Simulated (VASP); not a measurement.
# KF (Fmmm) in VASP: single point with PBE

Aim: the single point of KF with PBE.

All numbers are computed with VASP 6.6.1; they aren't measurements. Logs are shortened: lines on timing, memory, paths and dates and some standing lists are left out, and cuts for length are marked.

## Step 1: The cell of the first run

The structure is orthorhombic, space group Fmmm (No. 69). Conventional cell: a = 5.421 Å, b = 5.516 Å, c = 5.624 Å, α = 90.00°, β = 90.00°, γ = 90.00°. Within 3.6 Å of K (site symmetry mmm) lie 6 F at 2.71 to 2.81 Å. F (site symmetry mmm) has 6 K at 2.71 to 2.81 Å within 3.6 Å.

## Step 2: Single point, PBE (normal strain along x +0.0175, normal strain along z +0.0375)

File INCAR:

```
PREC = Accurate
ENCUT = 520
EDIFF = 1E-6
ISMEAR = 0
SIGMA = 0.05
LREAL = F
LASPH = T
NELM = 60
ALGO = Normal
ISIF = 2
LWAVE = F
LCHARG = T
GGA = PE
LELF = T
LVHAR = T
NBANDS = 15
```

File KPOINTS:

```
Automatic mesh
0
Gamma
  8 8 8
```

File POSCAR:

```
KF
1.0
    0.0000000000      2.7105354767      2.8121805571
    2.7579698475      0.0000000000      2.8121805571
    2.7579698475      2.7105354767      0.0000000000
K F
1 1
Direct
    0.0000000000      0.0000000000      0.0000000000
    0.5000000000      0.5000000000      0.5000000000
```

Potentials or basis: VASP PAW PBE potentials, release 64 (K_sv, F).

On the command line:

```console
cat potpaw_PBE.64/K_sv/POTCAR potpaw_PBE.64/F/POTCAR > POTCAR
mpirun -np 1 vasp_std > vasp.out
```

OUTCAR:

```text
PREC = Accurate
   ENCUT = 520
   EDIFF = 1E-6
   ISMEAR = 0
   LREAL = F
   LASPH = T
   NELM = 60
   ISIF = 2
   GGA = PE

 ion  position               nearest neighbor table
   1  0.000  0.000  0.000-   2 2.71   2 2.71   2 2.76   2 2.76   2 2.81   2 2.81
   2  0.500  0.500  0.500-   1 2.71   1 2.71   1 2.76   1 2.76   1 2.81   1 2.81

  LATTYP: Found a face centered orthorhombic cell.
 ALAT       =     5.4210709534
 B/A-ratio  =     1.0175000000
 C/A-ratio  =     1.0375000000

  Lattice vectors:

 A1 = (   2.7579698475,   0.0000000000,  -2.8121805571)
 A2 = (   0.0000000000,   2.7105354767,  -2.8121805571)
 A3 = (   2.7579698475,   2.7105354767,   0.0000000000)

Analysis of symmetry for initial positions (statically):
=====================================================================
 Subroutine PRICEL returns:
 Original cell was already a primitive cell.

 Routine SETGRP: Setting up the symmetry group for a
 face centered orthorhombic supercell.

 Subroutine GETGRP returns: Found  8 space group operations
 (whereof  8 operations were pure point group operations)
 out of a pool of  8 trial point group operations.

The static configuration has the point symmetry D_2h.

Analysis of symmetry for dynamics (positions and initial velocities):
=====================================================================
 Subroutine PRICEL returns:
 Original cell was already a primitive cell.

 Routine SETGRP: Setting up the symmetry group for a
 face centered orthorhombic supercell.

 Subroutine GETGRP returns: Found  8 space group operations
 (whereof  8 operations were pure point group operations)
 out of a pool of  8 trial point group operations.

The dynamic configuration has the point symmetry D_2h.

 Subroutine INISYM returns: Found  8 space group operations
 (whereof  8 operations are pure point group operations),
 and found     1 'primitive' translations

----------------------------------------------------------------------------------------

                                     Primitive cell

  volume of cell :      42.0453

  direct lattice vectors                    reciprocal lattice vectors
     0.000000000  2.710535477  2.812180557    -0.181292772  0.184465396  0.177797972
     2.757969848  0.000000000  2.812180557     0.181292772 -0.184465396  0.177797972
     2.757969848  2.710535477  0.000000000     0.181292772  0.184465396 -0.177797972

  length of vectors
     3.905811319  3.938877653  3.866962665     0.313857723  0.313857723  0.313857723

  position of ions in fractional coordinates (direct lattice)
     0.000000000  0.000000000  0.000000000
     0.500000000  0.500000000  0.500000000

  ion indices of the primitive-cell ions
   primitive index   ion index
                 1           1
                 2           2

----------------------------------------------------------------------------------------

 KPOINTS: Automatic mesh

Automatic generation of k-mesh.
 Grid dimensions read from file:
 generate k-points for:    8    8    8

 Generating k-lattice:

  Cartesian coordinates                     Fractional coordinates (reciprocal lattice)
    -0.022661597  0.023058174  0.022224747     0.125000000  0.000000000  0.000000000
     0.022661597 -0.023058174  0.022224747     0.000000000  0.125000000  0.000000000
     0.022661597  0.023058174 -0.022224747     0.000000000  0.000000000  0.125000000

  Length of vectors
     0.039232215  0.039232215  0.039232215

  Shift w.r.t. Gamma in fractional coordinates (k-lattice)
     0.000000000  0.000000000  0.000000000

 Subroutine IBZKPT returns following result:
 ===========================================

 Found     95 irreducible k-points:

 Following reciprocal coordinates:
            Coordinates               Weight
  0.000000  0.000000  0.000000      1.000000
  0.125000  0.000000  0.000000      8.000000
  0.250000  0.000000  0.000000      8.000000
  0.375000  0.000000  0.000000      8.000000
  0.500000  0.000000  0.000000      4.000000
  0.125000  0.125000  0.000000      2.000000
[... 16 lines left out ...]
  0.250000  0.000000  0.125000      8.000000
  0.375000  0.000000  0.125000      8.000000
 [... further k-points ...]
   k-points           NKPTS =     95   k-points in BZ     NKDIM =     95   number of bands    NBANDS=     15
   number of dos      NEDOS =    301   number of ions     NIONS =      2
   total plane-waves  NPLWV =  27000
   dimension x,y,z NGX =    30 NGY =   30 NGZ =   30
   dimension x,y,z NGXF=    60 NGYF=   60 NGZF=   60
   ions per type =               1   1
   NGX,Y,Z   is equivalent  to a cutoff of  12.77, 12.66, 12.90 a.u.
   NGXF,Y,Z  is equivalent  to a cutoff of  25.54, 25.32, 25.79 a.u.
 SYSTEM =  unknown system
   PREC   = accura    normal or accurate (medium, high low for compatibility)
   ISTART =      0    job   : 0-new  1-cont  2-samecut
   ICHARG =      2    charge: 1-file 2-atom 10-const
   ISPIN  =      1    spin polarized calculation?
   LNONCOLLINEAR =      F non collinear calculations
   LSORBIT =      F    spin-orbit coupling
   LASPH  =      T    aspherical Exc in radial PAW
   ENCUT  =  520.0 eV  38.22 Ry    6.18 a.u.   7.26  7.32  7.19*2*pi/ulx,y,z
   NELM   =     60;   NELMIN=  2; NELMDL= -5     # of ELM steps
   EDIFF  = 0.1E-05   stopping-criterion for ELM
   LREAL  =      F    real-space projection
[... 7 lines left out ...]
   TEBEG  =    0.0;   TEEND  =   0.0 temperature during run
   PSTRESS=    0.0 pullay stress
   NELECT =      16.0000    total number of electrons
   NUPDOWN=      -1.0000    fix difference up-down
   EMIN   =  10.00;   EMAX   =-10.00  energy-range for DOS
   EFERMI =   0.00;   METHOD = LEGACY
   ISMEAR =     0;   SIGMA  =   0.05  broadening in eV -4-tet -1-fermi 0-gaus
   EFERMI_NEDOS =   21; number of points for ismear=-14 and -15
   IALGO  =     38    algorithm
   IMIX   =      4    mixing-type and parameters
     AMIX     =   0.40;   BMIX     =  1.00
     AMIX_MAG =   1.60;   BMIX_MAG =  1.00
  volume/ion in A,a.u.               =      21.02       141.87
  Fermi-wavevector in a.u.,A,eV,Ry     =   1.186339  2.241856 19.148850  1.407401
  Thomas-Fermi vector in A             =   2.322514
   LORBIT       =      0    0 simple, 1 ext, 2 COOP (PROOUT), +10 PAW based schemes
   GGA     = PE    functional components
   LHFCALC =     F    Hartree Fock is set to
   AEXX    =    0.0000 exact exchange contribution
   IVDW    =     0    specifies the selected vdW correction
   LEPSILON=     F    determine dielectric tensor
   LRPA    =     F    only Hartree local field effects (RPA)
 non-spin polarized calculation
 Gauss-broadening in eV      SIGMA  =   0.05
  energy-cutoff  :      520.00
  volume of cell :       42.05
 maximum number of plane-waves:      1150
 NGX is ok and might be reduce to    30

 number of electron      15.9999999 magnetization

 Free energy of the ion-electron system (eV)
  ---------------------------------------------------
  ext. energy  EPLUGINS =         0.00000000
  ---------------------------------------------------
  free energy    TOTEN  =        -8.28876893 eV

  energy without entropy =       -8.28876893  energy(sigma->0) =       -8.28876893

 E-fermi :  -2.7554     XC(G=0):  -7.9717

 val. band max:       -3.0238148668   @ k =   0.0000   0.0000   0.0000
 cond. band min:       2.6386110576   @ k =   0.0000   0.0000   0.0000
 fundamental gap:      5.6624259244
 Fermi energy:        -2.7553597243

 k-point     1 :       0.0000    0.0000    0.0000
  band No.  band energies     occupation
      1     -29.4609      2.00000
      2     -21.6483      2.00000
      3     -12.7814      2.00000
      4     -12.7700      2.00000
      5     -12.7633      2.00000
      6      -3.0581      2.00000
      7      -3.0422      2.00000
      8      -3.0238      2.00000
      9       2.6386      0.00000
     10       7.2652      0.00000
     11       7.3673      0.00000
     12       7.4545      0.00000
     13       8.7652      0.00000
     14       9.0551      0.00000
     15      13.2593      0.00000

 k-point     2 :       0.1250    0.0000    0.0000
  band No.  band energies     occupation
      1     -29.4522      2.00000
      2     -21.6553      2.00000
      3     -12.8071      2.00000
      4     -12.7811      2.00000
      5     -12.7681      2.00000
      6      -3.1644      2.00000
      7      -3.0906      2.00000
      8      -3.0748      2.00000
      9       3.0360      0.00000
     10       7.1113      0.00000
     11       7.5022      0.00000
     12       7.6061      0.00000
     13       8.8849      0.00000
     14       9.1706      0.00000
     15      13.9380      0.00000

 k-point     3 :       0.2500    0.0000    0.0000
  band No.  band energies     occupation
      1     -29.4311      2.00000
      2     -21.6726      2.00000
      3     -12.8841      2.00000
      4     -12.7971      2.00000
      5     -12.7747      2.00000
      6      -3.4228      2.00000
      7      -3.1854      2.00000
      8      -3.1795      2.00000
      9       4.0466      0.00000
     10       6.7442      0.00000
     11       7.9538      0.00000
     12       8.0680      0.00000
     13       9.2859      0.00000
     14       9.5340      0.00000
     15      14.6418      0.00000
[... 343 lines left out ...]
 k-point    23 :       0.2500    0.0000    0.1250
  band No.  band energies     occupation
      1     -29.4314      2.00000
      2     -21.6704      2.00000
      3     -12.8606      2.00000
      4     -12.8231      2.00000
      5     -12.7856      2.00000
      6      -3.4249      2.00000
      7      -3.1458      2.00000
      8      -3.1212      2.00000
      9       3.9157      0.00000
     10       6.4863      0.00000
     11       8.0879      0.00000
     12       8.1547      0.00000
     13       9.2398      0.00000
     14       9.4004      0.00000
     15      15.0696      0.00000

 k-point    24 :       0.3750    0.0000    0.1250
  band No.  band energies     occupation
      1     -29.4107      2.00000
      2     -21.6836      2.00000
      3     -12.9452      2.00000
      4     -12.8383      2.00000
      5     -12.8072      2.00000
      6      -3.5723      2.00000
      7      -3.2586      2.00000
      8      -3.2123      2.00000
      9       5.0198      0.00000
     10       6.3413      0.00000
     11       8.4338      0.00000
     12       8.5328      0.00000
     13       9.8814      0.00000
     14       9.9785      0.00000
     15      13.4040      0.00000

 [... further k-points ...]

------------------------ aborting loop because EDIFF is reached ----------------------------------------

  FORCE on cell =-STRESS in cart. coord.  units (eV):
  Direction    XX          YY          ZZ          XY          YZ          ZX
  --------------------------------------------------------------------------------------
  -------------------------------------------------------------------------------------
  Total       -0.3572668     -0.1875111     -0.5060992      0.0000000      0.0000000      0.0000000
  in kB      -13.6139899     -7.1452870    -19.2853908      0.0000000      0.0000000      0.0000000
  external PRESSURE =     -13.3482226 kB  Pullay stress =       0.0000000 kB

 VOLUME and BASIS-vectors are now :
 -----------------------------------------------------------------------------
  energy-cutoff  :      520.00
  volume of cell :       42.05
      direct lattice vectors                 reciprocal lattice vectors
     0.000000000  2.710535477  2.812180557    -0.181292772  0.184465396  0.177797972
     2.757969848  0.000000000  2.812180557     0.181292772 -0.184465396  0.177797972
     2.757969848  2.710535477  0.000000000     0.181292772  0.184465396 -0.177797972

 POSITION                                       TOTAL-FORCE (eV/Angst)
 -----------------------------------------------------------------------------------
      0.00000      0.00000      0.00000         0.000000     -0.000000      0.000000
      2.75797      2.71054      2.81218        -0.000000      0.000000      0.000000
 -----------------------------------------------------------------------------------
    total drift:                                0.000000      0.000000      0.000000

  FREE ENERGIE OF THE ION-ELECTRON SYSTEM (eV)
  ---------------------------------------------------
  free  energy   TOTEN  =        -8.2887689268 eV

  energy  without entropy=       -8.2887689268  energy(sigma->0) =       -8.28876893
```

It took 1.7 min on 1 thread of Oxide Virtual Turin-like, shared host; peak memory 0.17 GiB.

What came out:

| Item | Value |
| --- | --- |
| Free energy | -8.2888 eV |
| Pressure | -1.3 GPa |
| Band gap on the k mesh | 5.66 eV |

Stress tensor (GPa, compression positive):
```
-1.36  0.00  0.00
 0.00 -0.71  0.00
 0.00  0.00 -1.93
```

Levels at points of the mesh, in eV from the valence-band top:
| k point | band 5 | band 6 | band 7 | band 8 | band 9 | band 10 | band 11 | band 12 |
| --- | --- | --- | --- | --- | --- | --- | --- | --- |
| (0.00, 0.00, 0.00) | -9.74 | -0.03 | -0.02 | 0.00 | 5.66 | 10.29 | 10.39 | 10.48 |
| (0.50, 0.00, 0.00) | -9.76 | -0.71 | -0.30 | -0.29 | 8.64 | 9.88 | 11.50 | 11.69 |
| (0.50, 0.50, 0.00) | -9.88 | -0.30 | -0.09 | -0.07 | 8.15 | 9.74 | 10.86 | 13.09 |
| (0.50, 0.00, 0.50) | -9.91 | -0.23 | -0.11 | -0.10 | 8.02 | 9.78 | 11.20 | 13.07 |
| (0.00, 0.50, 0.50) | -9.90 | -0.26 | -0.11 | -0.07 | 8.09 | 9.75 | 11.04 | 13.07 |

Caveat: the cell differs from its parent crystal (normal strain along x +0.0175, normal strain along z +0.0375). A k mesh can miss the band edges.
